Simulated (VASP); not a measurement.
# ZnS (P6_3mc) in VASP: notebook, part 2 of 2

VASP 6.6.1.

## (3) Single point, PBE (19.09 Å³/atom)

Contents of INCAR:

```
PREC     = Accurate       # precision mode
ENCUT    = 520            # plane-wave cutoff, eV
EDIFF    = 1E-6           # SCF threshold, eV
ISMEAR   = 0              # smearing method
SIGMA    = 0.05           # smearing width, eV
LREAL    = F              # projectors in reciprocal space
LASPH    = T              # aspherical terms in the spheres
NELM     = 60             # most SCF steps
ALGO     = Normal         # electronic algorithm
ISIF     = 2              # what is computed and relaxed
LWAVE    = F              # write WAVECAR
LCHARG   = F              # write CHGCAR
GGA      = PE             # functional
NBANDS   = 46             # bands
```

Contents of KPOINTS:

```
regular mesh
0
Gamma
  9 9 4
```

Contents of POSCAR:

```
ZnS
1.0
    3.8541098545      0.0000000000      0.0000000000
   -1.9270549272      3.3377570430      0.0000000000
    0.0000000000      0.0000000000     11.8718145847
Zn S
4 4
Direct
    0.0000000000      0.0000000000      0.0000492057
    0.0000000000      0.0000000000      0.5000492057
    0.3333333333      0.6666666667      0.2500242903
    0.6666666667      0.3333333333      0.7500242903
    0.0000000000      0.0000000000      0.1872905901
    0.0000000000      0.0000000000      0.6872905901
    0.3333333333      0.6666666667      0.4376359138
    0.6666666667      0.3333333333      0.9376359138
```

Potentials or basis: VASP PAW PBE potentials, release 64 (Zn, S).

The run is started by

```sh
$ cat potpaw_PBE.64/Zn/POTCAR potpaw_PBE.64/S/POTCAR > POTCAR
$ mpirun -np 1 vasp_std > vasp.out
```

OUTCAR:

```text
PREC = Accurate
   ENCUT = 520
   EDIFF = 1E-6
   ISMEAR = 0
   LREAL = F
   LASPH = T
   NELM = 60
   ISIF = 2
   GGA = PE

 ion  position               nearest neighbor table
   1  0.000  0.000  0.000-   5 2.22   8 2.35   8 2.35   8 2.35
   2  0.000  0.000  0.500-   6 2.22   7 2.35   7 2.35   7 2.35
   3  0.333  0.667  0.250-   7 2.23   5 2.35   5 2.35   5 2.35
   4  0.667  0.333  0.750-   8 2.23   6 2.35   6 2.35   6 2.35
   5  0.000  0.000  0.187-   1 2.22   3 2.35   3 2.35   3 2.35
   6  0.000  0.000  0.687-   2 2.22   4 2.35   4 2.35   4 2.35
   7  0.333  0.667  0.438-   3 2.23   2 2.35   2 2.35   2 2.35
   8  0.667  0.333  0.938-   4 2.23   1 2.35   1 2.35   1 2.35

  LATTYP: Found a hexagonal cell.
 ALAT       =     3.8541098545
 C/A-ratio  =     3.0803000000

  Lattice vectors:

 A1 = (   3.8541098545,   0.0000000000,   0.0000000000)
 A2 = (  -1.9270549272,   3.3377570430,   0.0000000000)
 A3 = (   0.0000000000,   0.0000000000,  11.8718145847)

Analysis of symmetry for initial positions (statically):
=====================================================================
 Subroutine PRICEL returns:
 Original cell was already a primitive cell.

 Routine SETGRP: Setting up the symmetry group for a
 hexagonal supercell.

 Subroutine GETGRP returns: Found 12 space group operations
 (whereof  6 operations were pure point group operations)
 out of a pool of 24 trial point group operations.

The static configuration has the point symmetry C_3v.
 The point group associated with its full space group is C_6v.

Analysis of symmetry for dynamics (positions and initial velocities):
=====================================================================
 Subroutine PRICEL returns:
 Original cell was already a primitive cell.

 Routine SETGRP: Setting up the symmetry group for a
 hexagonal supercell.

 Subroutine GETGRP returns: Found 12 space group operations
 (whereof  6 operations were pure point group operations)
 out of a pool of 24 trial point group operations.

The dynamic configuration has the point symmetry C_3v.
 The point group associated with its full space group is C_6v.

 Subroutine INISYM returns: Found 12 space group operations
 (whereof  6 operations are pure point group operations),
 and found     1 'primitive' translations

----------------------------------------------------------------------------------------

                                     Primitive cell

  volume of cell :     152.7200

  direct lattice vectors                    reciprocal lattice vectors
     3.854109854  0.000000000  0.000000000     0.259463284  0.149801197  0.000000000
    -1.927054927  3.337757043  0.000000000     0.000000000  0.299602394  0.000000000
     0.000000000  0.000000000 11.871814585     0.000000000  0.000000000  0.084233121

  length of vectors
     3.854109854  3.854109854 11.871814585     0.299602394  0.299602394  0.084233121

  position of ions in fractional coordinates (direct lattice)
     0.000000000  0.000000000  0.000049206
     0.000000000  0.000000000  0.500049206
     0.333333333  0.666666667  0.250024290
     0.666666667  0.333333333  0.750024290
     0.000000000  0.000000000  0.187290590
     0.000000000  0.000000000  0.687290590
     0.333333333  0.666666667  0.437635914
     0.666666667  0.333333333  0.937635914

  ion indices of the primitive-cell ions
   primitive index   ion index
[... 61 lines left out ...]
 [... further k-points ...]
   k-points           NKPTS =     36   k-points in BZ     NKDIM =     36   number of bands    NBANDS=     46
   number of dos      NEDOS =    301   number of ions     NIONS =      8
   total plane-waves  NPLWV =  81000
   dimension x,y,z NGX =    30 NGY =   30 NGZ =   90
   dimension x,y,z NGXF=    60 NGYF=   60 NGZF=  180
   ions per type =               4   4
   NGX,Y,Z   is equivalent  to a cutoff of  12.94, 12.94, 12.60 a.u.
   NGXF,Y,Z  is equivalent  to a cutoff of  25.88, 25.88, 25.21 a.u.
 SYSTEM =  unknown system
   PREC   = accura    normal or accurate (medium, high low for compatibility)
   ISTART =      0    job   : 0-new  1-cont  2-samecut
   ICHARG =      2    charge: 1-file 2-atom 10-const
   ISPIN  =      1    spin polarized calculation?
   LNONCOLLINEAR =      F non collinear calculations
   LSORBIT =      F    spin-orbit coupling
   LASPH  =      T    aspherical Exc in radial PAW
   ENCUT  =  520.0 eV  38.22 Ry    6.18 a.u.   7.17  7.17 22.07*2*pi/ulx,y,z
   NELM   =     60;   NELMIN=  2; NELMDL= -5     # of ELM steps
   EDIFF  = 0.1E-05   stopping-criterion for ELM
   LREAL  =      F    real-space projection
   EDIFFG = 0.1E-04   stopping-criterion for IOM
   NSW    =      0    number of steps for IOM
   IBRION =     -1    ionic relax: 0-MD 1-quasi-New 2-CG
   NFREE  =      0    steps in history (QN), initial steepest desc. (CG)
   ISIF   =      2    stress and relaxation
   ISYM   =      2    0-nonsym 1-usesym 2-fastsym
   POTIM  = 0.5000    time-step for ionic-motion
   TEBEG  =    0.0;   TEEND  =   0.0 temperature during run
   PSTRESS=    0.0 pullay stress
   NELECT =      72.0000    total number of electrons
   NUPDOWN=      -1.0000    fix difference up-down
   EMIN   =  10.00;   EMAX   =-10.00  energy-range for DOS
   EFERMI =   0.00;   METHOD = LEGACY
   ISMEAR =     0;   SIGMA  =   0.05  broadening in eV -4-tet -1-fermi 0-gaus
   EFERMI_NEDOS =   21; number of points for ismear=-14 and -15
   IALGO  =     38    algorithm
   IMIX   =      4    mixing-type and parameters
     AMIX     =   0.40;   BMIX     =  1.00
     AMIX_MAG =   1.60;   BMIX_MAG =  1.00
  volume/ion in A,a.u.               =      19.09       128.83
  Fermi-wavevector in a.u.,A,eV,Ry     =   1.274149  2.407793 22.088470  1.623457
  Thomas-Fermi vector in A             =   2.406933
   LORBIT       =      0    0 simple, 1 ext, 2 COOP (PROOUT), +10 PAW based schemes
   GGA     = PE    functional components
   LHFCALC =     F    Hartree Fock is set to
   AEXX    =    0.0000 exact exchange contribution
   IVDW    =     0    specifies the selected vdW correction
   LEPSILON=     F    determine dielectric tensor
   LRPA    =     F    only Hartree local field effects (RPA)
 non-spin polarized calculation
 Gauss-broadening in eV      SIGMA  =   0.05
  energy-cutoff  :      520.00
  volume of cell :      152.72
 maximum number of plane-waves:      4146
 NGX is ok and might be reduce to    30

 number of electron      72.0000066 magnetization

 Free energy of the ion-electron system (eV)
  ---------------------------------------------------
  ext. energy  EPLUGINS =         0.00000000
  ---------------------------------------------------
  free energy    TOTEN  =       -27.08186553 eV

  energy without entropy =      -27.08186553  energy(sigma->0) =      -27.08186553

 E-fermi :   2.7228     XC(G=0):  -9.7787

 val. band max:        2.4979957988   @ k =   0.0000   0.0000   0.0000
 cond. band min:       4.7120898283   @ k =   0.0000   0.0000   0.0000
 fundamental gap:      2.2140940294
 Fermi energy:         2.7228037285

 k-point     1 :       0.0000    0.0000    0.0000
  band No.  band energies     occupation
      1     -10.9718      2.00000
      2     -10.4677      2.00000
      3     -10.4490      2.00000
      4      -9.8350      2.00000
      5      -4.1037      2.00000
      6      -4.0925      2.00000
[... 1165 lines left out ...]
     45       9.5868      0.00000
     46      10.3342      0.00000

 [... further k-points ...]

------------------------ aborting loop because EDIFF is reached ----------------------------------------

  FORCE on cell =-STRESS in cart. coord.  units (eV):
  Direction    XX          YY          ZZ          XY          YZ          ZX
  --------------------------------------------------------------------------------------
  -------------------------------------------------------------------------------------
  Total        1.4888993      1.4888993     11.4689901      0.0000000      0.0000000      0.0000000
  in kB       15.6199631     15.6199631    120.3205606      0.0000000      0.0000000      0.0000000
  external PRESSURE =      50.5201623 kB  Pullay stress =       0.0000000 kB

 VOLUME and BASIS-vectors are now :
 -----------------------------------------------------------------------------
  energy-cutoff  :      520.00
  volume of cell :      152.72
      direct lattice vectors                 reciprocal lattice vectors
     3.854109854  0.000000000  0.000000000     0.259463284  0.149801197  0.000000000
    -1.927054927  3.337757043  0.000000000     0.000000000  0.299602394  0.000000000
     0.000000000  0.000000000 11.871814585     0.000000000  0.000000000  0.084233121

 POSITION                                       TOTAL-FORCE (eV/Angst)
 -----------------------------------------------------------------------------------
      0.00000      0.00000      0.00058         0.000000      0.000000     -0.598383
      0.00000      0.00000      5.93649         0.000000     -0.000000     -0.598383
     -0.00000      2.22517      2.96824        -0.000000      0.000000     -0.593842
      1.92705      1.11259      8.90415        -0.000000      0.000000     -0.593842
      0.00000      0.00000      2.22348         0.000000     -0.000000      0.585378
      0.00000      0.00000      8.15939        -0.000000      0.000000      0.585378
     -0.00000      2.22517      5.19553         0.000000     -0.000000      0.606847
      1.92705      1.11259     11.13144        -0.000000      0.000000      0.606847
 -----------------------------------------------------------------------------------
    total drift:                               -0.000000     -0.000001     -0.001481

  FREE ENERGIE OF THE ION-ELECTRON SYSTEM (eV)
  ---------------------------------------------------
  free  energy   TOTEN  =       -27.0818655315 eV

  energy  without entropy=      -27.0818655315  energy(sigma->0) =      -27.08186553
```

Run time: 11 min. Hardware: 1 thread of Intel Xeon 8259CL, shared host; peak memory 0.38 GiB.

What came out:

| Quantity | Value |
| --- | --- |
| Free energy | -27.0819 eV |
| Pressure | 5.1 GPa |
| Largest force | 0.607 eV/Å |
| Band gap on the k mesh | 2.21 eV |

Forces in eV/Å, atoms in the order of the input:
```
Zn   0.000  0.000 -0.598
Zn   0.000  0.000 -0.598
Zn   0.000  0.000 -0.594
Zn   0.000  0.000 -0.594
S    0.000  0.000  0.585
S    0.000  0.000  0.585
S    0.000  0.000  0.607
S    0.000  0.000  0.607
```

Caveat: the stress differs along the axes, from 2 to 12 GPa. A k mesh can miss the band edges.

## (4) Single point, PBE (19.09 Å³/atom)

Contents of INCAR:

```
PREC = Accurate ; ENCUT = 520
EDIFF = 1E-6 ; ISMEAR = 0
SIGMA = 0.05 ; LREAL = F
LASPH = T ; NELM = 100
ALGO = Normal ; ISIF = 2
LWAVE = F ; LCHARG = T
GGA = PE ; LELF = T
LVHAR = T ; NBANDS = 46
```

Contents of KPOINTS:

```
Automatic mesh
0
Gamma
  9 9 4
```

Edit POSCAR of step 3 so:

```diff
@@ -2,5 +2,5 @@
 1.0
-    3.8541098545      0.0000000000      0.0000000000
-   -1.9270549272      3.3377570430      0.0000000000
-    0.0000000000      0.0000000000     11.8718145847
+    3.7769660782      0.0000000000      0.0000000000
+   -1.8884830391      3.2709485729      0.0000000000
+    0.0000000000      0.0000000000     12.3617260531
 Zn S
```

The run is started by

```sh
$ cat potpaw_PBE.64/Zn/POTCAR potpaw_PBE.64/S/POTCAR > POTCAR
$ mpirun -np 1 vasp_std > vasp.out
```

It took 9.2 min on 1 thread of Intel Xeon 8259CL, shared host; peak memory 0.37 GiB.

It converged, with:

* Free energy: -27.2780 eV
* Pressure: 4.5 GPa
* Largest force: 0.014 eV/Å
* Band gap on the k mesh: 2.30 eV

Forces on the atoms (eV/Å):
```
Zn   0.000  0.000  0.014
Zn   0.000  0.000  0.014
Zn   0.000  0.000  0.008
Zn   0.000  0.000  0.008
S    0.000  0.000 -0.012
S    0.000  0.000 -0.012
S    0.000  0.000 -0.009
S    0.000  0.000 -0.009
```

Levels at points of the mesh, in eV from the valence-band top:
```csv
k point,band 32,band 33,band 34,band 35,band 36,band 37,band 38,band 39,band 40,band 41
"(0.00, 0.00, 0.00)",-0.49,-0.49,-0.04,0.00,0.00,2.30,3.26,3.49,3.74,6.32
"(0.00, 0.00, 0.50)",-0.80,-0.15,-0.15,-0.15,-0.15,3.14,3.14,3.39,3.39,6.29
```

Caveat: the cell stands under pressure.

## (5) The runs side by side

```tsv
cell	gap on the mesh (eV)	pressure (GPa)	largest force (eV/Å)
a = 3.701, b = 3.701, c = 12.872 Å, angles 90.0, 90.0, 120.0°, 8 atoms	2.12	5.0	0.41
a = 3.854, b = 3.854, c = 11.872 Å, angles 90.0, 90.0, 120.0°, 8 atoms	2.21	5.1	0.61
a = 3.777, b = 3.777, c = 12.362 Å, angles 90.0, 90.0, 120.0°, 8 atoms	2.30	4.5	0.01
```

Alike in all rows: task single point; level PBE; potentials or basis VASP PAW PBE potentials, release 64 (Zn, S); no spin polarisation; k mesh 9 × 9 × 4; cutoff (eV) 520; smearing gaussian 0.05 eV.

Caveats: the stress differs along the axes, from -1 to 8 GPa (at least some runs); the stress differs along the axes, from 2 to 12 GPa (at least some runs); the cell stands under pressure (at least some runs).

Total energies depend on the potentials used, so only differences within one code and one set of settings carry meaning.
